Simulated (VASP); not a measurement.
# InRu3 (R-3c) in VASP: further runs

The runs below take InRu3 through single point, with PBE.

Everything below comes from runs of VASP 6.6.1. Logs are shortened: lines on timing, memory, paths and dates and some standing lists are left out, and cuts for length are marked.

## 1. The cell of the first run

Symmetry: R-3c, No. 167, trigonal system. The conventional cell has a = 7.439 Å, b = 7.439 Å, c = 7.943 Å, α = 90.00°, β = 90.00°, γ = 120.00°. In (site symmetry -3) has 12 Ru at 2.73 to 2.95 Å within 3.6 Å. Within 3.4 Å of Ru (site symmetry 2) lie 8 Ru at 2.60 to 2.96 Å and 4 In at 2.73 to 2.95 Å.

The cell was generated, and may not be a known phase.

## 2. Single point, PBE

INCAR reads:

```
PREC = Accurate
ENCUT = 520
EDIFF = 1E-6
ISMEAR = 0
SIGMA = 0.1
LREAL = F
LASPH = T
NELM = 100
ALGO = Normal
ISIF = 2
LWAVE = F
LCHARG = F
GGA = PE
NBANDS = 65
```

KPOINTS reads:

```
Automatic mesh
0
Gamma
  3 3 3
```

POSCAR reads:

```
InRu3
1.0
    3.7196701114      2.1475525401      2.6477537614
   -3.7196701114      2.1475525401      2.6477537614
    0.0000000000     -4.2951050802      2.6477537614
In Ru
2 6
Direct
    0.0000000000      0.0000000000      0.0000000000
    0.5000000000      0.5000000000      0.5000000000
    0.5424906044      0.9575093956      0.2500000000
    0.2500000000      0.5424906044      0.9575093956
    0.9575093956      0.2500000000      0.5424906044
    0.4575093956      0.0424906044      0.7500000000
    0.7500000000      0.4575093956      0.0424906044
    0.0424906044      0.7500000000      0.4575093956
```

Potentials or basis: VASP PAW PBE potentials, release 64 (In_d, Ru_pv).

Run with:

```
$ cat potpaw_PBE.64/In_d/POTCAR potpaw_PBE.64/Ru_pv/POTCAR > POTCAR
$ mpirun -np 1 vasp_std > vasp.out
```

OUTCAR:

```text
PREC = Accurate
   ENCUT = 520
   EDIFF = 1E-6
   ISMEAR = 0
   LREAL = F
   LASPH = T
   NELM = 100
   ISIF = 2
   GGA = PE

 ion  position               nearest neighbor table
   1  0.000  0.000  0.000-   5 2.73   8 2.73   6 2.73   3 2.73   7 2.73   4 2.73   4 2.95   5 2.95
                             8 2.95   7 2.95   3 2.95   6 2.95   2 3.97   2 3.97
   2  0.500  0.500  0.500-   4 2.73   7 2.73   6 2.73   3 2.73   5 2.73   8 2.73   8 2.95   7 2.95
                             4 2.95   5 2.95   3 2.95   6 2.95   1 3.97   1 3.97
   3  0.542  0.958  0.250-   6 2.60   6 2.60   4 2.70   5 2.70   1 2.73   2 2.73   2 2.95   1 2.95
                             7 2.96   8 2.96   8 2.96   7 2.96
   4  0.250  0.542  0.958-   7 2.60   7 2.60   5 2.70   3 2.70   2 2.73   1 2.73   1 2.95   2 2.95
                             6 2.96   8 2.96   8 2.96   6 2.96
   5  0.958  0.250  0.542-   8 2.60   8 2.60   4 2.70   3 2.70   1 2.73   2 2.73   1 2.95   2 2.95
                             6 2.96   7 2.96   7 2.96   6 2.96
   6  0.458  0.042  0.750-   3 2.60   3 2.60   8 2.70   7 2.70   1 2.73   2 2.73   1 2.95   2 2.95
                             5 2.96   4 2.96   4 2.96   5 2.96
   7  0.750  0.458  0.042-   4 2.60   4 2.60   8 2.70   6 2.70   2 2.73   1 2.73   2 2.95   1 2.95
                             3 2.96   5 2.96   5 2.96   3 2.96
   8  0.042  0.750  0.458-   5 2.60   5 2.60   7 2.70   6 2.70   1 2.73   2 2.73   1 2.95   2 2.95
                             3 2.96   4 2.96   4 2.96   3 2.96

  LATTYP: Found a trigonal (rhomboedric) cell.
 ALAT       =     5.0456444218
 COS(alpha) =    -0.0869399785

  Lattice vectors:

 A1 = (   3.7196701114,   2.1475525401,   2.6477537614)
 A2 = (  -3.7196701114,   2.1475525401,   2.6477537614)
 A3 = (   0.0000000000,  -4.2951050802,   2.6477537614)

Analysis of symmetry for initial positions (statically):
=====================================================================
 Subroutine PRICEL returns:
 Original cell was already a primitive cell.

 Routine SETGRP: Setting up the symmetry group for a
 trigonal (rhombohedral) supercell.

 Subroutine GETGRP returns: Found 12 space group operations
 (whereof  6 operations were pure point group operations)
 out of a pool of 12 trial point group operations.

The static configuration has the point symmetry S_6 .
 The point group associated with its full space group is D_3d.

Analysis of symmetry for dynamics (positions and initial velocities):
=====================================================================
 Subroutine PRICEL returns:
 Original cell was already a primitive cell.

 Routine SETGRP: Setting up the symmetry group for a
 trigonal (rhombohedral) supercell.

 Subroutine GETGRP returns: Found 12 space group operations
 (whereof  6 operations were pure point group operations)
 out of a pool of 12 trial point group operations.

The dynamic configuration has the point symmetry S_6 .
 The point group associated with its full space group is D_3d.

 Subroutine INISYM returns: Found 12 space group operations
 (whereof  6 operations are pure point group operations),
 and found     1 'primitive' translations

----------------------------------------------------------------------------------------

                                     Primitive cell

  volume of cell :     126.9045

  direct lattice vectors                    reciprocal lattice vectors
     3.719670111  2.147552540  2.647753761     0.134420523  0.077607725  0.125892875
    -3.719670111  2.147552540  2.647753761    -0.134420523  0.077607725  0.125892875
     0.000000000 -4.295105080  2.647753761     0.000000000 -0.155215450  0.125892875

  length of vectors
     5.045644422  5.045644422  5.045644422     0.199852075  0.199852075  0.199852075

  position of ions in fractional coordinates (direct lattice)
     0.000000000  0.000000000  0.000000000
     0.500000000  0.500000000  0.500000000
     0.542490604  0.957509396  0.250000000
     0.250000000  0.542490604  0.957509396
     0.957509396  0.250000000  0.542490604
     0.457509396  0.042490604  0.750000000
     0.750000000  0.457509396  0.042490604
     0.042490604  0.750000000  0.457509396

  ion indices of the primitive-cell ions
   primitive index   ion index
                 1           1
                 2           2
                 3           3
                 4           4
                 5           5
                 6           6
                 7           7
                 8           8

----------------------------------------------------------------------------------------

 KPOINTS: Automatic mesh

Automatic generation of k-mesh.
 Grid dimensions read from file:
 generate k-points for:    3    3    3

 Generating k-lattice:

  Cartesian coordinates                     Fractional coordinates (reciprocal lattice)
     0.044806841  0.025869242  0.041964292     0.333333333  0.000000000  0.000000000
    -0.044806841  0.025869242  0.041964292     0.000000000  0.333333333  0.000000000
     0.000000000 -0.051738483  0.041964292     0.000000000  0.000000000  0.333333333

  Length of vectors
     0.066617358  0.066617358  0.066617358

  Shift w.r.t. Gamma in fractional coordinates (k-lattice)
     0.000000000  0.000000000  0.000000000

 Subroutine IBZKPT returns following result:
 ===========================================

 Found      6 irreducible k-points:

 Following reciprocal coordinates:
            Coordinates               Weight
  0.000000  0.000000  0.000000      1.000000
  0.333333  0.000000  0.000000      6.000000
  0.333333  0.333333  0.000000      6.000000
 -0.333333  0.333333  0.000000      6.000000
  0.333333  0.333333  0.333333      2.000000
 -0.333333  0.333333  0.333333      6.000000
   k-points           NKPTS =      6   k-points in BZ     NKDIM =      6   number of bands    NBANDS=     65
   number of dos      NEDOS =    301   number of ions     NIONS =      8
   total plane-waves  NPLWV =  64000
   dimension x,y,z NGX =    40 NGY =   40 NGZ =   40
   dimension x,y,z NGXF=    80 NGYF=   80 NGZF=   80
   ions per type =               2   6
   NGX,Y,Z   is equivalent  to a cutoff of  13.18, 13.18, 13.18 a.u.
   NGXF,Y,Z  is equivalent  to a cutoff of  26.36, 26.36, 26.36 a.u.
 SYSTEM =  unknown system
   PREC   = accura    normal or accurate (medium, high low for compatibility)
   ISTART =      0    job   : 0-new  1-cont  2-samecut
   ICHARG =      2    charge: 1-file 2-atom 10-const
   ISPIN  =      1    spin polarized calculation?
   LNONCOLLINEAR =      F non collinear calculations
   LSORBIT =      F    spin-orbit coupling
   LASPH  =      T    aspherical Exc in radial PAW
   ENCUT  =  520.0 eV  38.22 Ry    6.18 a.u.   9.38  9.38  9.38*2*pi/ulx,y,z
   NELM   =    100;   NELMIN=  2; NELMDL= -5     # of ELM steps
   EDIFF  = 0.1E-05   stopping-criterion for ELM
   LREAL  =      F    real-space projection
   EDIFFG = 0.1E-04   stopping-criterion for IOM
   NSW    =      0    number of steps for IOM
   IBRION =     -1    ionic relax: 0-MD 1-quasi-New 2-CG
   NFREE  =      0    steps in history (QN), initial steepest desc. (CG)
   ISIF   =      2    stress and relaxation
   ISYM   =      2    0-nonsym 1-usesym 2-fastsym
   POTIM  = 0.5000    time-step for ionic-motion
   TEBEG  =    0.0;   TEEND  =   0.0 temperature during run
   PSTRESS=    0.0 pullay stress
   NELECT =     110.0000    total number of electrons
   NUPDOWN=      -1.0000    fix difference up-down
   EMIN   =  10.00;   EMAX   =-10.00  energy-range for DOS
   EFERMI =   0.00;   METHOD = LEGACY
   ISMEAR =     0;   SIGMA  =   0.10  broadening in eV -4-tet -1-fermi 0-gaus
   EFERMI_NEDOS =   21; number of points for ismear=-14 and -15
   IALGO  =     38    algorithm
   IMIX   =      4    mixing-type and parameters
     AMIX     =   0.40;   BMIX     =  1.00
     AMIX_MAG =   1.60;   BMIX_MAG =  1.00
  volume/ion in A,a.u.               =      15.86       107.05
  Fermi-wavevector in a.u.,A,eV,Ry     =   1.560918  2.949707 33.150111  2.436464
  Thomas-Fermi vector in A             =   2.664059
   LORBIT       =      0    0 simple, 1 ext, 2 COOP (PROOUT), +10 PAW based schemes
   GGA     = PE    functional components
   LHFCALC =     F    Hartree Fock is set to
   AEXX    =    0.0000 exact exchange contribution
   IVDW    =     0    specifies the selected vdW correction
   LEPSILON=     F    determine dielectric tensor
   LRPA    =     F    only Hartree local field effects (RPA)
 non-spin polarized calculation
 Gauss-broadening in eV      SIGMA  =   0.10
  energy-cutoff  :      520.00
  volume of cell :      126.90
 maximum number of plane-waves:      3429
 NGX is ok and might be reduce to    40

 number of electron     110.0000040 magnetization

 Free energy of the ion-electron system (eV)
  ---------------------------------------------------
  ext. energy  EPLUGINS =         0.00000000
  ---------------------------------------------------
  free energy    TOTEN  =       -57.35502001 eV

  energy without entropy =      -57.29479470  energy(sigma->0) =      -57.32490736

 E-fermi :  11.2765     XC(G=0): -13.0230

 val. band max:       11.2679818106   @ k =  -0.3333   0.3333   0.0000
 cond. band min:      11.2935262515   @ k =   0.3333   0.3333   0.0000
 fundamental gap:      0.0255444410
 Fermi energy:        11.2764771571

 k-point     1 :       0.0000    0.0000    0.0000
  band No.  band energies     occupation
      1     -31.8774      2.00000
      2     -31.8774      2.00000
      3     -31.7569      2.00000
      4     -31.6041      2.00000
      5     -31.6041      2.00000
      6     -31.4477      2.00000
[... 57 lines left out ...]
     64      13.8855      0.00000
     65      14.2824      0.00000

 k-point     2 :       0.3333    0.0000    0.0000
  band No.  band energies     occupation
      1     -31.8726      2.00000
      2     -31.8535      2.00000
      3     -31.6871      2.00000
      4     -31.6268      2.00000
      5     -31.5910      2.00000
      6     -31.4111      2.00000
[... 261 lines left out ...]
     64      12.7685      0.00000
     65      13.8131      0.00000

 k-point     6 :      -0.3333    0.3333    0.3333
  band No.  band energies     occupation
      1     -31.7612      2.00000
      2     -31.7234      2.00000
      3     -31.6480      2.00000
      4     -31.6006      2.00000
      5     -31.5919      2.00000
      6     -31.4262      2.00000
[... 57 lines left out ...]
     64      13.1701      0.00000
     65      14.6162      0.00000

------------------------ aborting loop because EDIFF is reached ----------------------------------------

  FORCE on cell =-STRESS in cart. coord.  units (eV):
  Direction    XX          YY          ZZ          XY          YZ          ZX
  --------------------------------------------------------------------------------------
  -------------------------------------------------------------------------------------
  Total        0.1301855      0.1301855      0.1058936      0.0000000      0.0000000      0.0000000
  in kB        1.6435995      1.6435995      1.3369131      0.0000000      0.0000000      0.0000000
  external PRESSURE =       1.5413707 kB  Pullay stress =       0.0000000 kB

 VOLUME and BASIS-vectors are now :
 -----------------------------------------------------------------------------
  energy-cutoff  :      520.00
  volume of cell :      126.90
      direct lattice vectors                 reciprocal lattice vectors
     3.719670111  2.147552540  2.647753761     0.134420523  0.077607725  0.125892875
    -3.719670111  2.147552540  2.647753761    -0.134420523  0.077607725  0.125892875
     0.000000000 -4.295105080  2.647753761     0.000000000 -0.155215450  0.125892875

 POSITION                                       TOTAL-FORCE (eV/Angst)
 -----------------------------------------------------------------------------------
      0.00000      0.00000      0.00000         0.000000     -0.000000      0.000000
      0.00000      0.00000      3.97163         0.000000      0.000000      0.000000
     -1.54373      2.14755      4.63357         0.000213      0.000000      0.000000
     -1.08797     -2.41069      4.63357        -0.000106      0.000184      0.000000
      2.63170      0.26314      4.63357        -0.000106     -0.000184      0.000000
      1.54373     -2.14755      3.30969        -0.000213      0.000000     -0.000000
      1.08797      2.41069      3.30969         0.000106     -0.000184      0.000000
     -2.63170     -0.26314      3.30969         0.000106      0.000184      0.000000
 -----------------------------------------------------------------------------------
    total drift:                               -0.000000      0.000000     -0.000000

  FREE ENERGIE OF THE ION-ELECTRON SYSTEM (eV)
  ---------------------------------------------------
  free  energy   TOTEN  =       -57.3550200135 eV

  energy  without entropy=      -57.2947946989  energy(sigma->0) =      -57.32490736
```

Run time: 41 s. Hardware: 1 thread of Oxide Virtual Turin-like, shared host; peak memory 0.21 GiB.

Results:

```
Free energy : -57.3550 eV
Pressure    : 0.2 GPa
```

Caveat: the k points lie up to 0.42 Å⁻¹ apart; spin-orbit coupling is left out, which moves the levels of the heavy elements.

[end of part 1 of 2]
